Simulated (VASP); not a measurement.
Wanted: the native input for a VASP 6.6.1 run.

```
Task                   : electric field gradients
Functional             : PBE
Potentials or basis    : VASP PAW PBE potentials, release 64 (Fe)
Cutoff                 : 520 eV
k mesh                 : 17 × 17 × 10
Occupations            : fermi-dirac, width 0.08 eV
Spin                   : no spin polarisation
Dipole correction      : no
Further INCAR settings : ALGO = Normal; EDIFF = 1e-08; NBANDS = 15
```

The structure of Fe lies in POSCAR:

```
Fe
1.0
    2.3844669570      0.0000000000      0.0000000000
   -1.1922334785      2.0650089592      0.0000000000
    0.0000000000      0.0000000000      3.7635056374
Fe
2
Direct
    0.3333333333      0.6666666667      0.2500000000
    0.6666666667      0.3333333333      0.7500000000
```

This cell differs from its parent crystal: volume scaled by 0.94.

These files were run (other wordings do the same):

INCAR

```
SYSTEM = Fe
ALGO     = Normal         ! electronic algorithm
EDIFF    = 1E-8           ! SCF threshold, eV
ENCUT    = 520            ! plane-wave cutoff, eV
GGA      = PE             ! functional
ISIF     = 2              ! what is computed and relaxed
ISMEAR   = -1             ! smearing method
LASPH    = .TRUE.         ! aspherical terms in the spheres
LCHARG   = .FALSE.        ! write CHGCAR
LEFG     = .TRUE.       
LREAL    = .FALSE.        ! projectors in reciprocal space
LWAVE    = .FALSE.        ! write WAVECAR
NBANDS   = 15             ! bands
NELM     = 100            ! most SCF steps
PREC     = Accurate       ! precision mode
SIGMA    = 0.08           ! smearing width, eV
```

KPOINTS

```
k-points
0
G
  17 17 10
  0 0 0
```

Potentials or basis: VASP PAW PBE potentials, release 64 (Fe).

Launch:

```sh
$ cat potpaw_PBE.64/Fe/POTCAR > POTCAR
$ mpirun -np 1 vasp_std > vasp.out
```

It gave:

The pressure is 33.9 GPa and the band gap on the k mesh is zero (band 8 reaches 9.01 eV, above the bottom of band 9 at 6.91 eV).

Caveat: without QUAD_EFG the Cq values of the log hold for a quadrupole moment of 1 mb, not for the nuclei; the run has no spin polarisation.

Run time: 32 s on 1 thread of Intel(R) Xeon(R) Platinum 8488C (Sapphire Rapids), on a shared host, peak memory 0.16 GiB.
